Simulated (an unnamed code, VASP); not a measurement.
# TaN: VASP beside the unnamed code

INCAR

```
SYSTEM = TaN
PREC     = Accurate       ! precision mode
ENCUT    = 600            ! plane-wave cutoff, eV
EDIFF    = 1E-6           ! SCF threshold, eV
ISMEAR   = 0              ! smearing method
SIGMA    = 0.15           ! smearing width, eV
LREAL    = .False.        ! projectors in reciprocal space
LASPH    = .True.         ! aspherical terms in the spheres
NELM     = 120            ! most SCF steps
ALGO     = Normal         ! electronic algorithm
ISIF     = 2              ! what is computed and relaxed
LWAVE    = .False.        ! write WAVECAR
LCHARG   = .False.        ! write CHGCAR
GGA      = CA             ! functional
NBANDS   = 16             ! bands
GGA_COMPAT= .False.
```

KPOINTS

```
Automatic mesh
0
Gamma
  18 18 18
  0 0 0
```

Contents of POSCAR:

```
TaN
1.0
    0.0000000000      2.1375325951      2.1375325951
    2.1375325951      0.0000000000      2.1375325951
    2.1375325951      2.1375325951      0.0000000000
Ta N
1 1
Direct
    0.4967417379      0.5032582621      0.5032582621
    0.0420914985     -0.0420914985     -0.0420914985
```

Input for the unnamed code:

```yaml
crystal:
  lattice:
    - [0.0, 2.1375325951, 2.1375325951]
    - [2.1375325951, 0.0, 2.1375325951]
    - [2.1375325951, 2.1375325951, 0.0]
  atoms:
    - { symbol: Ta, position: [0.4967417379, 0.5032582621, 0.5032582621] }
    - { symbol: "N", position: [0.0420914985, -0.0420914985, -0.0420914985] }
basis:
  ecutwfc: 520.0
kpoints:
  mp_grid: { grid: [18, 18, 18] }
hamiltonian:
  xc: lda
  pseudopotentials: { kind: paw, paw: { folder: soft_1 } }
scf:
  occupations: { method: gaussian, width: 0.15 }
output:
  forces: true
  stress: true
  eigenvalues: true
```

Change from the starting cell: mode 4 frozen in at -0.183 Å, equal normal strain along x, y and z -0.0167.

Alike in both runs: task single point; functional LDA; k mesh 18 × 18 × 18; occupations gaussian, width 0.15 eV; no spin polarisation.

```csv
,VASP,unnamed code
version,VASP 6.6.1,unnamed code
potentials or method,"VASP PAW LDA potentials, release 64 (Ta_sv_GW, N), cutoff 600 eV","scalar-relativistic, plane waves, PAW"
valence electrons in the cell,18,18
```

```tsv
	VASP	unnamed code	unnamed code less VASP
gap on the k mesh at the Fermi level (eV)	none	none	-
pressure (GPa)	31.4	29.6	-1.87
traceless stress, the component that is largest in VASP (GPa)	17.73	17.44	-0.291
rms of the force components (eV/Å)	1.659	1.631	-0.0279
```

LDA's correlation is that of Perdew and Zunger in VASP and of Perdew and Wang (1992) in the unnamed code. Atom by atom the forces differ by 0.028 eV/Å (rms over components). A gap of «none» marks a metal or a gap that the smearing closes. Both programs put the cell under a high pressure, so it lies far from rest at this level.

Spin-orbit coupling is off throughout.

Cost of the runs:

- unnamed code: 13 s of wall time on 1 thread of an AMD EPYC 7R43 (Zen 3), started by `dft run input.yaml --threads 1 --pin off --max-ram 2048MiB --backend cpu --events-out ev --progress --plain --runs-dir out`.

Each time is that of a single run on a host shared with other jobs, which can slow it. A time includes anything else that the run computed. The unnamed code was a development build. These times show the scale of the cost.
